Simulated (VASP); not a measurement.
# BaS (Fm-3m) in VASP: single point with PBE

Aim: the single point of BaS with PBE.

Program: VASP 6.6.1. These are calculated values, not measurements. Logs are shortened: lines on timing, memory, paths and dates and some standing lists are left out, and cuts for length are marked.

## 1. The cell of the first run

The structure is cubic, space group Fm-3m (No. 225). The conventional cell has a = 6.429 Å, b = 6.429 Å, c = 6.429 Å, α = 90.00°, β = 90.00°, γ = 90.00°. Within 4.2 Å of Ba (site symmetry m-3m) lie 6 S at 3.21 Å. S (site symmetry m-3m) has 6 Ba at 3.21 Å within 4.2 Å.

## 2. Single point, PBE

Input file INCAR:

```
SYSTEM = BaS
PREC     = Accurate       ! precision mode
ENCUT    = 500            ! plane-wave cutoff, eV
EDIFF    = 1E-6           ! SCF threshold, eV
ISMEAR   = 0              ! smearing method
SIGMA    = 0.01           ! smearing width, eV
LREAL    = .FALSE.        ! projectors in reciprocal space
LASPH    = .TRUE.         ! aspherical terms in the spheres
NELM     = 120            ! most SCF steps
ALGO     = Normal         ! electronic algorithm
ISIF     = 2              ! what is computed and relaxed
LWAVE    = .FALSE.        ! write WAVECAR
LCHARG   = .FALSE.        ! write CHGCAR
GGA      = PE             ! functional
NBANDS   = 15             ! bands
GGA_COMPAT= .FALSE.
```

Input file KPOINTS:

```
regular mesh
0
G
  8 8 8
  0 0 0
```

Input file POSCAR:

```
BaS
1.0
    0.0000000000      3.2142589747      3.2142589747
    3.2142589747      0.0000000000      3.2142589747
    3.2142589747      3.2142589747      0.0000000000
Ba S
1 1
Direct
    0.0000000000      0.0000000000      0.0000000000
    0.5000000000      0.5000000000      0.5000000000
```

Potentials or basis: VASP PAW PBE potentials, release 64 (Ba_sv, S).

Run with:

```
cat potpaw_PBE.64/Ba_sv/POTCAR potpaw_PBE.64/S/POTCAR > POTCAR
mpirun -np 1 vasp_std > vasp.out
```

OUTCAR:

```text
SYSTEM = BaS
   PREC = Accurate
   ENCUT = 500
   EDIFF = 1E-6
   ISMEAR = 0
   LREAL = .FALSE.
   LASPH = .TRUE.
   NELM = 120
   ISIF = 2
   GGA = PE

 ion  position               nearest neighbor table
   1  0.000  0.000  0.000-   2 3.21   2 3.21   2 3.21   2 3.21   2 3.21   2 3.21
   2  0.500  0.500  0.500-   1 3.21   1 3.21   1 3.21   1 3.21   1 3.21   1 3.21

  LATTYP: Found a face centered cubic cell.
 ALAT       =     6.4285179494

  Lattice vectors:

 A1 = (   0.0000000000,   3.2142589747,   3.2142589747)
 A2 = (   3.2142589747,   0.0000000000,   3.2142589747)
 A3 = (   3.2142589747,   3.2142589747,   0.0000000000)

Analysis of symmetry for initial positions (statically):
=====================================================================
 Subroutine PRICEL returns:
 Original cell was already a primitive cell.

 Routine SETGRP: Setting up the symmetry group for a
 face centered cubic supercell.

 Subroutine GETGRP returns: Found 48 space group operations
 (whereof 48 operations were pure point group operations)
 out of a pool of 48 trial point group operations.

The static configuration has the point symmetry O_h .

Analysis of symmetry for dynamics (positions and initial velocities):
=====================================================================
 Subroutine PRICEL returns:
 Original cell was already a primitive cell.

 Routine SETGRP: Setting up the symmetry group for a
 face centered cubic supercell.

 Subroutine GETGRP returns: Found 48 space group operations
 (whereof 48 operations were pure point group operations)
 out of a pool of 48 trial point group operations.

The dynamic configuration has the point symmetry O_h .

 Subroutine INISYM returns: Found 48 space group operations
 (whereof 48 operations are pure point group operations),
 and found     1 'primitive' translations

----------------------------------------------------------------------------------------

                                     Primitive cell

  volume of cell :      66.4160

  direct lattice vectors                    reciprocal lattice vectors
     0.000000000  3.214258975  3.214258975    -0.155556850  0.155556850  0.155556850
     3.214258975  0.000000000  3.214258975     0.155556850 -0.155556850  0.155556850
     3.214258975  3.214258975  0.000000000     0.155556850  0.155556850 -0.155556850

  length of vectors
     4.545648635  4.545648635  4.545648635     0.269432367  0.269432367  0.269432367

  position of ions in fractional coordinates (direct lattice)
     0.000000000  0.000000000  0.000000000
     0.500000000  0.500000000  0.500000000

  ion indices of the primitive-cell ions
   primitive index   ion index
                 1           1
                 2           2

----------------------------------------------------------------------------------------

 KPOINTS: regular mesh

Automatic generation of k-mesh.
 Grid dimensions read from file:
 generate k-points for:    8    8    8

 Generating k-lattice:

  Cartesian coordinates                     Fractional coordinates (reciprocal lattice)
    -0.019444606  0.019444606  0.019444606     0.125000000  0.000000000  0.000000000
     0.019444606 -0.019444606  0.019444606     0.000000000  0.125000000  0.000000000
     0.019444606  0.019444606 -0.019444606     0.000000000  0.000000000  0.125000000

  Length of vectors
     0.033679046  0.033679046  0.033679046

  Shift w.r.t. Gamma in fractional coordinates (k-lattice)
     0.000000000  0.000000000  0.000000000

 Subroutine IBZKPT returns following result:
 ===========================================

 Found     29 irreducible k-points:

 Following reciprocal coordinates:
            Coordinates               Weight
  0.000000  0.000000  0.000000      1.000000
  0.125000  0.000000  0.000000      8.000000
  0.250000  0.000000  0.000000      8.000000
  0.375000  0.000000  0.000000      8.000000
  0.500000  0.000000  0.000000      4.000000
  0.125000  0.125000  0.000000      6.000000
[... 16 lines left out ...]
  0.500000  0.250000  0.125000     48.000000
 -0.375000  0.250000  0.125000     24.000000
 [... further k-points ...]
   k-points           NKPTS =     29   k-points in BZ     NKDIM =     29   number of bands    NBANDS=     15
   number of dos      NEDOS =    301   number of ions     NIONS =      2
   total plane-waves  NPLWV =  46656
   dimension x,y,z NGX =    36 NGY =   36 NGZ =   36
   dimension x,y,z NGXF=    72 NGYF=   72 NGZF=   72
   ions per type =               1   1
   NGX,Y,Z   is equivalent  to a cutoff of  13.17, 13.17, 13.17 a.u.
   NGXF,Y,Z  is equivalent  to a cutoff of  26.33, 26.33, 26.33 a.u.
 SYSTEM =  BaS
   PREC   = accura    normal or accurate (medium, high low for compatibility)
   ISTART =      0    job   : 0-new  1-cont  2-samecut
   ICHARG =      2    charge: 1-file 2-atom 10-const
   ISPIN  =      1    spin polarized calculation?
   LNONCOLLINEAR =      F non collinear calculations
   LSORBIT =      F    spin-orbit coupling
   LASPH  =      T    aspherical Exc in radial PAW
   ENCUT  =  500.0 eV  36.75 Ry    6.06 a.u.   8.29  8.29  8.29*2*pi/ulx,y,z
   NELM   =    120;   NELMIN=  2; NELMDL= -5     # of ELM steps
   EDIFF  = 0.1E-05   stopping-criterion for ELM
   LREAL  =      F    real-space projection
   EDIFFG = 0.1E-04   stopping-criterion for IOM
   NSW    =      0    number of steps for IOM
   IBRION =     -1    ionic relax: 0-MD 1-quasi-New 2-CG
   NFREE  =      0    steps in history (QN), initial steepest desc. (CG)
   ISIF   =      2    stress and relaxation
   ISYM   =      2    0-nonsym 1-usesym 2-fastsym
   POTIM  = 0.5000    time-step for ionic-motion
   TEBEG  =    0.0;   TEEND  =   0.0 temperature during run
   PSTRESS=    0.0 pullay stress
   NELECT =      16.0000    total number of electrons
   NUPDOWN=      -1.0000    fix difference up-down
   EMIN   =  10.00;   EMAX   =-10.00  energy-range for DOS
   EFERMI =   0.00;   METHOD = LEGACY
   ISMEAR =     0;   SIGMA  =   0.01  broadening in eV -4-tet -1-fermi 0-gaus
   EFERMI_NEDOS =   21; number of points for ismear=-14 and -15
   IALGO  =     38    algorithm
   IMIX   =      4    mixing-type and parameters
     AMIX     =   0.40;   BMIX     =  1.00
     AMIX_MAG =   1.60;   BMIX_MAG =  1.00
  volume/ion in A,a.u.               =      33.21       224.10
  Fermi-wavevector in a.u.,A,eV,Ry     =   1.018648  1.924965 14.117989  1.037643
  Thomas-Fermi vector in A             =   2.152117
   LORBIT       =      0    0 simple, 1 ext, 2 COOP (PROOUT), +10 PAW based schemes
   GGA     = PE    functional components
   LHFCALC =     F    Hartree Fock is set to
   AEXX    =    0.0000 exact exchange contribution
   IVDW    =     0    specifies the selected vdW correction
   LEPSILON=     F    determine dielectric tensor
   LRPA    =     F    only Hartree local field effects (RPA)
 non-spin polarized calculation
 Gauss-broadening in eV      SIGMA  =   0.01
  energy-cutoff  :      500.00
  volume of cell :       66.42
 maximum number of plane-waves:      1708
 NGX is ok and might be reduce to    36

 number of electron      16.0000002 magnetization

 Free energy of the ion-electron system (eV)
  ---------------------------------------------------
  ext. energy  EPLUGINS =         0.00000000
  ---------------------------------------------------
  free energy    TOTEN  =       -10.19247103 eV

  energy without entropy =      -10.19247103  energy(sigma->0) =      -10.19247103

 E-fermi :   1.4157     XC(G=0):  -8.5463

 val. band max:        1.3552509885   @ k =   0.0000   0.0000   0.0000
 cond. band min:       3.4938955845   @ k =   0.5000   0.5000   0.0000
 fundamental gap:      2.1386445960
 Fermi energy:         1.4156669231

 k-point     1 :       0.0000    0.0000    0.0000
  band No.  band energies     occupation
      1     -24.7808      2.00000
      2      -9.8381      2.00000
      3      -9.8381      2.00000
      4      -9.8381      2.00000
      5      -8.9759      2.00000
      6       1.3553      2.00000
      7       1.3553      2.00000
      8       1.3553      2.00000
      9       4.8614      0.00000
     10       5.2207      0.00000
     11       5.2207      0.00000
     12       5.2207      0.00000
     13       6.1265      0.00000
     14       6.1265      0.00000
     15      10.0564      0.00000

 k-point     2 :       0.1250    0.0000    0.0000
  band No.  band energies     occupation
      1     -24.7749      2.00000
      2     -10.1059      2.00000
      3      -9.8435      2.00000
      4      -9.8435      2.00000
      5      -8.6946      2.00000
      6       0.9540      2.00000
      7       1.1532      2.00000
      8       1.1532      2.00000
      9       5.1993      0.00000
     10       5.4489      0.00000
     11       5.4489      0.00000
     12       5.4767      0.00000
     13       6.5669      0.00000
     14       6.5669      0.00000
     15      10.6656      0.00000

 k-point     3 :       0.2500    0.0000    0.0000
  band No.  band energies     occupation
      1     -24.7606      2.00000
      2     -10.5053      2.00000
      3      -9.8565      2.00000
      4      -9.8565      2.00000
      5      -8.2609      2.00000
      6       0.2304      2.00000
      7       0.7513      2.00000
      8       0.7513      2.00000
      9       5.4400      0.00000
     10       6.0863      0.00000
     11       6.0863      0.00000
     12       6.6291      0.00000
     13       7.6728      0.00000
     14       7.6728      0.00000
     15      11.8446      0.00000
[... 343 lines left out ...]
 k-point    23 :       0.5000    0.2500    0.1250
  band No.  band energies     occupation
      1     -24.7388      2.00000
      2     -10.6461      2.00000
      3     -10.0095      2.00000
      4      -9.9135      2.00000
      5      -8.1438      2.00000
      6      -0.0727      2.00000
      7       0.4654      2.00000
      8       0.8214      2.00000
      9       5.2207      0.00000
     10       6.8835      0.00000
     11       7.4412      0.00000
     12       7.5935      0.00000
     13       8.7419      0.00000
     14       9.9657      0.00000
     15      10.5974      0.00000

 k-point    24 :      -0.3750    0.2500    0.1250
  band No.  band energies     occupation
      1     -24.7341      2.00000
      2     -10.6933      2.00000
      3     -10.0186      2.00000
      4      -9.9356      2.00000
      5      -8.1037      2.00000
      6      -0.0983      2.00000
      7       0.5129      2.00000
      8       0.5827      2.00000
      9       6.0156      0.00000
     10       6.1882      0.00000
     11       7.9307      0.00000
     12       8.1359      0.00000
     13       9.0913      0.00000
     14      10.0112      0.00000
     15      10.6333      0.00000

 [... further k-points ...]

------------------------ aborting loop because EDIFF is reached ----------------------------------------

  FORCE on cell =-STRESS in cart. coord.  units (eV):
  Direction    XX          YY          ZZ          XY          YZ          ZX
  --------------------------------------------------------------------------------------
  -------------------------------------------------------------------------------------
  Total        0.2260050      0.2260050      0.2260050      0.0000000      0.0000000     -0.0000000
  in kB        5.4520031      5.4520031      5.4520031      0.0000000      0.0000000     -0.0000000
  external PRESSURE =       5.4520031 kB  Pullay stress =       0.0000000 kB

 VOLUME and BASIS-vectors are now :
 -----------------------------------------------------------------------------
  energy-cutoff  :      500.00
  volume of cell :       66.42
      direct lattice vectors                 reciprocal lattice vectors
     0.000000000  3.214258975  3.214258975    -0.155556850  0.155556850  0.155556850
     3.214258975  0.000000000  3.214258975     0.155556850 -0.155556850  0.155556850
     3.214258975  3.214258975  0.000000000     0.155556850  0.155556850 -0.155556850

 POSITION                                       TOTAL-FORCE (eV/Angst)
 -----------------------------------------------------------------------------------
      0.00000      0.00000      0.00000         0.000000      0.000000     -0.000000
      3.21426      3.21426      3.21426         0.000000      0.000000      0.000000
 -----------------------------------------------------------------------------------
    total drift:                                0.000000      0.000000      0.000000

  FREE ENERGIE OF THE ION-ELECTRON SYSTEM (eV)
  ---------------------------------------------------
  free  energy   TOTEN  =       -10.1924710293 eV

  energy  without entropy=      -10.1924710293  energy(sigma->0) =      -10.19247103
```

It took 33 s on 1 thread of Intel Xeon Platinum 8259CL at 2.50GHz (Skylake/Cascade Lake), shared host; peak memory 0.21 GiB.

Results:

```yaml
Free_energy: -10.1925 eV
Pressure: 0.5 GPa
Band_gap_on_the_k_mesh: 2.14 eV (least direct gap 2.29 eV)
```

Levels at points of the mesh, in eV from the valence-band top:
```
           k point  band 5  band 6  band 7  band 8  band 9  band 10  band 11  band 12
(0.00, 0.00, 0.00)  -10.33    0.00    0.00    0.00    3.51     3.87     3.87     3.87
(0.50, 0.00, 0.00)   -9.18   -1.89   -1.05   -1.05    5.48     5.63     6.23     6.23
(0.50, 0.50, 0.00)  -10.24   -0.54   -0.15   -0.15    2.14     5.88     5.91     7.39
```

Caveat: spin-orbit coupling is left out, which moves the levels of the heavy elements.
